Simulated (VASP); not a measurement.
Here is a VASP 6.6.1 calculation.

File INCAR:

```
SYSTEM = Ca3TiN
  PREC = Accurate
  ENCUT = 600
  EDIFF = 1E-6
  ISMEAR = 0
  SIGMA = 0.1
  LREAL = .False.
  LASPH = .True.
  NELM = 100
  ALGO = Normal
  ISIF = 3
  LWAVE = .False.
  LCHARG = .False.
  GGA = PE
  IBRION = 2
  NSW = 100
  EDIFFG = -0.01
```

KPOINTS

```
Automatic mesh
0
Gamma
  6 6 10
  0 0 0
```

File POSCAR:

```
Ca3TiN
1.0
    7.0521678839      0.0000000000      0.0000000000
   -3.5260839420      6.1073565392      0.0000000000
    0.0000000000      0.0000000000      3.7923365482
Ca Ti N
3 1 1
Direct
    0.5000000000      0.0000000000      0.5000000000
    0.0000000000      0.5000000000      0.5000000000
    0.5000000000      0.5000000000      0.5000000000
    0.0000000000      0.0000000000      0.5000000000
    0.0000000000      0.0000000000      0.0000000000
```

Potentials or basis: VASP PAW PBE potentials, release 64 (Ca_sv, Ti_sv, N).

The run is started by

```sh
$ cat potpaw_PBE.64/Ca_sv/POTCAR potpaw_PBE.64/Ti_sv/POTCAR potpaw_PBE.64/N/POTCAR > POTCAR
$ mpirun -np 1 vasp_std > vasp.out
```

(1) Predict the space group after relaxing (to 0.1 Å).

(2) Predict the relaxed volume.

(3) Estimate the band gap on the k mesh.

(4) What does it give for the relaxed cell?

Results:

(1) P6/mmm (No. 191).

(2) 32.86 Å³/atom.

(3) zero (an odd number of electrons rules out a gap without spin polarisation).

(4) a = 7.074 Å, b = 7.074 Å, c = 3.791 Å, α = 90.00°, β = 90.00°, γ = 120.00°.

Run time: the PBE cell relaxation behind this (5 atoms in its input) took 11 min on one MPI rank of Intel Xeon Platinum 8488C (Sapphire Rapids). The host was shared, so the time is rough.
